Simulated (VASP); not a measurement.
# Sr8CaTi7O24 (a cell with a defect) in VASP: single point with PBEsol

Aim: the single point of Sr8CaTi7O24 (a cell with a defect) with PBEsol.

All numbers are computed with VASP 6.6.1; they aren't measurements. Logs are shortened: lines on timing, memory, paths and dates and some standing lists are left out, and cuts for length are marked.

## (1) The cell of the first run

The cell holds a defect, 40 atoms: a = 7.783 Å, b = 7.783 Å, c = 7.783 Å, α = 90.00°, β = 90.00°, γ = 90.00°.

## (2) Single point, PBEsol, collinear spin

INCAR

```
SYSTEM = Sr8CaTi7O24
ALGO     = Normal         ! electronic algorithm
EDIFF    = 1E-6           ! SCF threshold, eV
ENCUT    = 520            ! plane-wave cutoff, eV
GGA      = PS             ! functional
GGA_COMPAT= .False.      
ISIF     = 2              ! what is computed and relaxed
ISMEAR   = -1             ! smearing method
ISPIN    = 2              ! spin polarisation
ISYM     = 0            
LASPH    = .True.         ! aspherical terms in the spheres
LCHARG   = .False.        ! write CHGCAR
LMAXMIX  = 4              ! l up to which the mixer works
LORBIT   = 11             ! projections on sites
LREAL    = Auto         
LWAVE    = .False.        ! write WAVECAR
MAGMOM   = 0 0 0 0 0 0 0 0.25 0.25 0 0 0 0 0 0 0 0.25 0.25 0 0 0 0 0 0 0.25 0 0 0 0.25 0 0 0 0.25 0 0.25 0 0 0 0 0 ! initial moments
NBANDS   = 189            ! bands
NELM     = 200            ! most SCF steps
PREC     = Accurate       ! precision mode
SIGMA    = 0.05           ! smearing width, eV
```

KPOINTS

```
Automatic mesh
0
Gamma
  1 1 1
  0.25 0.25 0.25
```

POSCAR

```
Sr8CaTi7O24
1.0
    7.7828210000      0.0000000000      0.0000000000
    0.0000000000      7.7828210000      0.0000000000
    0.0000000000      0.0000000000      7.7828210000
Sr Ca Ti O
8 1 7 24
Direct
    0.9807250000      0.9825080000      0.9880100000
    0.9869290000      0.9876110000      0.5055230000
    0.9793400000      0.5113970000      0.9844130000
    0.9849460000      0.4935400000      0.5041810000
    0.5104590000      0.9835690000      0.9891540000
    0.5042330000      0.9827650000      0.4946900000
    0.5041900000      0.5061300000      0.9809500000
    0.2450580000      0.2452340000      0.2284320000
    0.4861410000      0.4755020000      0.4801250000
    0.2441490000      0.2369990000      0.7400370000
    0.2411400000      0.7410880000      0.2433490000
    0.2438420000      0.7509390000      0.7473250000
    0.7505170000      0.2410090000      0.2390230000
    0.7398220000      0.2426580000      0.7412130000
    0.7438070000      0.7423930000      0.2459480000
    0.7412800000      0.7423700000      0.7393690000
    0.2333740000      0.3472660000      0.9577930000
    0.3090070000      0.2235280000      0.5188000000
    0.2537840000      0.7133130000      0.0019730000
    0.2405670000      0.7896310000      0.5145660000
    0.7926840000      0.2410330000      0.0006820000
    0.7072440000      0.2577990000      0.5074180000
    0.7440240000      0.7548500000      0.9994150000
    0.7609550000      0.7457130000      0.5002140000
    0.9739560000      0.2274380000      0.3158260000
    0.0019160000      0.2481560000      0.7140140000
    0.0008370000      0.7806200000      0.2420740000
    0.9987780000      0.7447610000      0.7607250000
    0.5270100000      0.3148620000      0.2253940000
    0.5067530000      0.2365780000      0.7929530000
    0.5092840000      0.7096590000      0.2628060000
    0.5004280000      0.7611340000      0.7467520000
    0.3174500000      0.9668020000      0.2332820000
    0.2407740000      0.0025820000      0.8027470000
    0.2349270000      0.5228700000      0.3238760000
    0.2613970000      0.5048760000      0.7127290000
    0.7194510000      0.9977730000      0.2512830000
    0.7587260000      0.9963120000      0.7450320000
    0.7863260000      0.5038460000      0.2431460000
    0.7450980000      0.4998090000      0.7561900000
```

Potentials or basis: VASP PAW PBE potentials, release 64 (Sr_sv, Ca_sv, Ti_sv, O).

Launch:

```bash
$ cat potpaw_PBE.64/Sr_sv/POTCAR potpaw_PBE.64/Ca_sv/POTCAR potpaw_PBE.64/Ti_sv/POTCAR potpaw_PBE.64/O/POTCAR > POTCAR
$ mpirun -np 1 vasp_std > vasp.out
```

OUTCAR:

```text
SYSTEM = Sr8CaTi7O24
   EDIFF = 1E-6
   ENCUT = 520
   GGA = PS
   ISIF = 2
   ISMEAR = -1
   ISPIN = 2
   ISYM = 0
   LASPH = .True.
   LORBIT = 11
   LREAL = Auto
   NELM = 200
   PREC = Accurate

 ion  position               nearest neighbor table
   1  0.981  0.983  0.988-  34 2.49  21 2.49  27 2.53  23 2.56  28 2.56  38 2.56  37 2.89  26 2.97
                            19 2.99  25 3.19  33 3.24  16 3.27  15 3.30  12 3.31  13 3.33  14 3.36
   2  0.987  0.988  0.506-  25 2.38  20 2.51  38 2.58  24 2.58  26 2.60  27 2.61  28 2.74  37 2.87
                            22 3.03  34 3.04  18 3.11  16 3.26  12 3.31  14 3.32  10 3.33  33 3.34
   3  0.979  0.511  0.984-  17 2.36  39 2.51  28 2.52  40 2.55  21 2.56  23 2.64  19 2.66  27 2.91
                            26 2.94  36 3.05  16 3.21  15 3.28  35 3.31  12 3.33  11 3.38  14 3.38
   4  0.985  0.494  0.504-  35 2.41  26 2.52  25 2.54  39 2.55  24 2.63  36 2.70  40 2.71  28 2.80
                            22 2.84  27 3.03  20 3.05  16 3.27  18 3.28  14 3.29  15 3.36  10 3.38
   5  0.510  0.984  0.989-  33 2.43  30 2.49  23 2.55  34 2.56  32 2.56  37 2.61  38 2.71  19 2.90
                            21 2.97  31 3.01  29 3.17  16 3.25  15 3.29  14 3.31  12 3.34  13 3.36
   6  0.504  0.983  0.495-  18 2.42  33 2.50  37 2.53  20 2.55  32 2.61  22 2.66  24 2.72  38 2.78
                            31 2.79  30 3.05  34 3.16  16 3.25  15 3.27  29 3.33  14 3.34  12 3.35
   7  0.504  0.506  0.981-  29 2.42  17 2.45  19 2.53  30 2.56  40 2.56  23 2.69  32 2.69  31 2.71
                            36 2.82  39 3.00  21 3.05  16 3.21  12 3.32  14 3.32  15 3.33  35 3.40
   8  0.245  0.245  0.228-  25 2.22  33 2.24  17 2.25  29 2.26  35 2.29  18 2.32   9 3.25   5 3.45
                             7 3.45   1 3.45   3 3.49   4 3.53   6 3.54   2 3.56  10 3.80  13 3.85
   9  0.486  0.476  0.480-  35 2.33  29 2.37  18 2.42  22 2.42  31 2.49  36 2.53   8 3.25   6 3.84
[... 25 lines left out ...]
  27  0.001  0.781  0.242-  11 1.90  15 2.02   1 2.53   2 2.61   3 2.91   4 3.03
  28  0.999  0.745  0.761-  12 1.91  16 2.01   3 2.52   1 2.56   2 2.74   4 2.80
  29  0.527  0.315  0.225-  13 1.84   8 2.26   9 2.37   7 2.42   5 3.17   6 3.33
  30  0.507  0.237  0.793-  14 1.86  10 2.08   5 2.49   7 2.56   6 3.05
  31  0.509  0.710  0.263-  15 1.85  11 2.11   9 2.49   7 2.71   6 2.79   5 3.01
  32  0.500  0.761  0.747-  16 1.88  12 2.00   5 2.56   6 2.61   7 2.69
  33  0.317  0.967  0.233-  11 1.86   8 2.24   5 2.43   6 2.50   1 3.24   2 3.34
  34  0.241  0.003  0.803-  10 1.89  12 2.01   1 2.49   5 2.56   2 3.04   6 3.16
  35  0.235  0.523  0.324-  11 1.81   8 2.29   9 2.33   4 2.41   3 3.31   7 3.40
  36  0.261  0.505  0.713-  12 1.94  10 2.10   9 2.53   4 2.70   7 2.82   3 3.05
  37  0.719  0.998  0.251-  13 1.91  15 2.00   6 2.53   5 2.61   2 2.87   1 2.89
  38  0.759  0.996  0.745-  14 1.92  16 1.98   1 2.56   2 2.58   5 2.71   6 2.78
  39  0.786  0.504  0.243-  15 1.89  13 2.06   3 2.51   4 2.55   7 3.00
  40  0.745  0.500  0.756-  16 1.89  14 2.01   3 2.55   7 2.56   4 2.71

IMPORTANT INFORMATION: All symmetrisations will be switched off!
NOSYMM: (Re-)initialisation of all symmetry stuff for point group C_1.

----------------------------------------------------------------------------------------

                                     Primitive cell

  volume of cell :     471.4234
[... 206 lines left out ...]
      2     -52.2467      1.00000
      3     -52.1576      1.00000
      4     -52.1284      1.00000
      5     -51.8412      1.00000
      6     -51.7533      1.00000
[... 685 lines left out ...]
    170       7.5759      0.00000
    171       7.6159      0.00000
 Fermi energy:         3.6603553499

 spin component 2

 k-point     1 :       0.2500    0.2500    0.2500
  band No.  band energies     occupation
      1     -52.3273      1.00000
      2     -52.2466      1.00000
      3     -52.1576      1.00000
      4     -52.1284      1.00000
      5     -51.8412      1.00000
      6     -51.7534      1.00000
[... 685 lines left out ...]
    170       7.5759      0.00000
    171       7.6159      0.00000
 [bands above 171 left out]

------------------------ aborting loop because EDIFF is reached ----------------------------------------

  FORCE on cell =-STRESS in cart. coord.  units (eV):
  Direction    XX          YY          ZZ          XY          YZ          ZX
  --------------------------------------------------------------------------------------
  -------------------------------------------------------------------------------------
  Total       28.4680722     26.5581842     24.5647110     -1.2082105     -0.8710611     -1.5984949
  in kB       96.7514573     90.2605207     83.4855120     -4.1062184     -2.9603840     -5.4326373
  external PRESSURE =      90.1658300 kB  Pullay stress =       0.0000000 kB

 VOLUME and BASIS-vectors are now :
 -----------------------------------------------------------------------------
  energy-cutoff  :      520.00
  volume of cell :      471.42
      direct lattice vectors                 reciprocal lattice vectors
     7.782821000  0.000000000  0.000000000     0.128488115  0.000000000  0.000000000
     0.000000000  7.782821000  0.000000000     0.000000000  0.128488115  0.000000000
     0.000000000  0.000000000  7.782821000     0.000000000  0.000000000  0.128488115

 POSITION                                       TOTAL-FORCE (eV/Angst)
 -----------------------------------------------------------------------------------
      7.63281      7.64668      7.68950         0.030096      0.028348      0.066930
      7.68109      7.68640      3.93440        -0.000979     -0.007428     -0.002793
      7.62203      3.98011      7.66151         0.036895      0.012139      0.057217
      7.66566      3.84113      3.92395        -0.002463      0.031173     -0.022923
      3.97281      7.65494      7.69841         0.026664     -0.005351      0.062821
      3.92436      7.64868      3.85008         0.029717     -0.030414     -0.028942
[... 32 lines left out ...]
      6.11983      3.92134      1.89236         0.097592      0.054712     -0.002570
      5.79896      3.88992      5.88529        -0.010383     -0.107518     -0.057275
 -----------------------------------------------------------------------------------
    total drift:                                0.020574     -0.008233      0.020766

  FREE ENERGIE OF THE ION-ELECTRON SYSTEM (eV)
  ---------------------------------------------------
  free  energy   TOTEN  =      -320.7119844759 eV

  energy  without entropy=     -320.5555363211  energy(sigma->0) =     -320.63376040

 total charge

# of ion       s       p       d       tot
------------------------------------------
    1        2.006   5.774   0.262   8.042
    2        2.005   5.780   0.261   8.047
    3        2.007   5.786   0.274   8.068
    4        2.005   5.780   0.256   8.040
    5        2.006   5.782   0.266   8.054
    6        2.006   5.782   0.260   8.048
[... 32 lines left out ...]
   39        1.568   3.446   0.000   5.014
   40        1.561   3.489   0.000   5.050
--------------------------------------------------
tot         71.410 179.774  15.601 266.785

 magnetization (x)

# of ion       s       p       d       tot
------------------------------------------
    1       -0.000   0.000   0.000   0.000
    2        0.000   0.000   0.000   0.000
    3        0.000   0.000   0.000   0.000
    4        0.000   0.000  -0.000   0.000
    5        0.000   0.000   0.000   0.000
    6        0.000   0.000   0.000   0.000
[... 32 lines left out ...]
   39        0.000   0.000   0.000   0.000
   40       -0.000   0.000   0.000   0.000
--------------------------------------------------
tot          0.000   0.002  -0.000   0.002
```

It took 69 min on 1 thread of Intel Xeon 8259CL, shared host; peak memory 0.97 GiB.

Results:

* Free energy: -320.7120 eV
* Pressure: 9.0 GPa
* Largest force: 0.484 eV/Å
* Band gap on the k mesh: 0.04 eV
* Net moment: 0.00 μB per cell
* Valence electrons inside the program's atomic spheres: Sr 8.04, 8.05, 8.07, 8.06, 8.34 (each value once); Ca 8.14; Ti 10.49, 10.40, 10.41, 10.43 (each value once); O 5.01, 5.04, 5.03, 5.06, 5.05, 4.96 (each value once)

Forces on the atoms (eV/Å):
```
Sr   0.030  0.028  0.067
Sr  -0.001 -0.007 -0.003
Sr   0.037  0.012  0.057
Sr  -0.002  0.031 -0.023
Sr   0.027 -0.005  0.063
Sr   0.030 -0.030 -0.029
Sr  -0.010  0.022  0.050
Sr  -0.087 -0.096 -0.160
Ca   0.042  0.123  0.019
Ti  -0.035  0.331  0.351
Ti   0.178  0.199 -0.005
Ti   0.108 -0.359  0.175
Ti  -0.017  0.157  0.100
Ti   0.137  0.079  0.111
Ti  -0.040 -0.173  0.074
Ti   0.073  0.064  0.099
O   -0.010 -0.267  0.055
O    0.052 -0.028 -0.030
O   -0.033  0.074 -0.009
O   -0.021 -0.004 -0.245
O   -0.042 -0.036 -0.133
O   -0.013 -0.047 -0.033
O   -0.011 -0.001 -0.110
O   -0.022 -0.007 -0.006
O   -0.105  0.035  0.036
O   -0.105 -0.049  0.039
O    0.035  0.023 -0.025
O   -0.063  0.015 -0.050
O    0.044 -0.073 -0.005
O   -0.006 -0.050 -0.096
O   -0.080 -0.062  0.024
O   -0.053 -0.020 -0.019
O   -0.052  0.033 -0.004
O    0.002 -0.066 -0.073
O   -0.085 -0.047  0.009
O    0.019  0.263 -0.171
O    0.027 -0.019 -0.020
O   -0.033  0.009 -0.021
O    0.098  0.055 -0.003
O   -0.010 -0.108 -0.057
```

Stress tensor (GPa, compression positive):
```
 9.68 -0.41 -0.54
-0.41  9.03 -0.30
-0.54 -0.30  8.35
```

Caveat: the PAW data sets were made with another functional, which shifts forces and pressure a little.
